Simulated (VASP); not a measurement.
Wanted: the native input for a VASP 6.6.1 run.

```
Task                   : single point
Functional             : LDA
Potentials or basis    : VASP PAW LDA potentials, release 64 (C)
Cutoff                 : 600 eV
k mesh                 : 9 × 9 × 2
Occupations            : gaussian, width 0.1 eV
Spin                   : no spin polarisation
Dipole correction      : no
Further INCAR settings : ALGO = Normal; EDIFF = 1e-06; NBANDS = 26
```

The structure of C lies in POSCAR:

```
C
1.0
    2.5220988435      0.0000000000      0.0000000000
   -1.2610494217      2.1842016693      0.0000000000
    0.0000000000      0.0000000000      8.2371000000
C
8
Direct
    0.0000000000      0.0000000000      0.0937500000
    0.0000000000      0.0000000000      0.5937500000
    0.0000000000      0.0000000000      0.4062500000
    0.0000000000      0.0000000000      0.9062500000
    0.3333333333      0.6666666667      0.1562500000
    0.6666666667      0.3333333333      0.6562500000
    0.3333333333      0.6666666667      0.3437500000
    0.6666666667      0.3333333333      0.8437500000
```

One way to write it, as run:

INCAR

```
  PREC = Accurate
  ENCUT = 600
  EDIFF = 1E-6
  ISMEAR = 0
  SIGMA = 0.1
  LREAL = F
  LASPH = T
  NELM = 120
  ALGO = Normal
  ISIF = 2
  LWAVE = F
  LCHARG = F
  GGA = CA
  NBANDS = 26
  GGA_COMPAT = F
```

KPOINTS

```
regular mesh
0
Gamma
  9 9 2
```

Potentials or basis: VASP PAW LDA potentials, release 64 (C).

Command:

```console
$ cat potpaw_LDA.64/C/POTCAR > POTCAR
$ mpirun -np 1 vasp_std > vasp.out
```

Results of the run:

- Pressure: -11.8 GPa
- Largest force: 0.332 eV/Å
- Band gap on the k mesh: 4.39 eV (least direct gap 5.13 eV)

Caveat: the stress differs along the axes, from -16 to -4 GPa.

Wall time 23 s on 1 thread of Intel Xeon 8481C, on a shared host, peak memory 0.15 GiB.
